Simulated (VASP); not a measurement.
Input of a VASP 6.6.1 run:

The input INCAR:

```
SYSTEM = HfC
ALGO = Normal
EDIFF = 1E-6
ENCUT = 520
GGA = PE
GGA_COMPAT = .FALSE.
ISIF = 2
ISMEAR = 0
LASPH = .TRUE.
LCHARG = .TRUE.
LMAXMIX = 4
LORBIT = 11
LORBMOM = .TRUE.
LREAL = .FALSE.
LSORBIT = .TRUE.
LVHAR = .TRUE.
LWAVE = .FALSE.
MAGMOM = 0 0 0 0 0 0
NBANDS = 26
NELM = 150
PREC = Accurate
SIGMA = 0.05
```

File KPOINTS:

```
k-points
0
G
  12 12 12
  0 0 0
```

The input POSCAR:

```
HfC
1.0
    0.0000000000      2.5221072291      2.5221072291
    2.5221072291      0.0000000000      2.5221072291
    2.5221072291      2.5221072291      0.0000000000
Hf C
1 1
Direct
    0.0000000000      0.0000000000      0.0000000000
    0.2500000000      0.2500000000      0.2500000000
```

Potentials or basis: VASP PAW PBE potentials, release 64 (Hf_pv, C).

Command:

```console
$ cat potpaw_PBE.64/Hf_pv/POTCAR potpaw_PBE.64/C/POTCAR > POTCAR
$ mpirun -np 1 vasp_ncl > vasp.out
```

What does it give for the net moment?

0.00 μB per cell.

Predict the pressure.

-0.8 GPa.

Moments on the atoms (μB; x, y, z):
```
Hf  0.00 0.00 0.00
C   0.00 0.00 0.00
```

Time and hardware: the PBE single point with spin-orbit coupling behind this (2 atoms in its input) took 1.8 min on one MPI rank of Intel Xeon 6975P-C (Granite Rapids). The host was shared, so the time is rough.
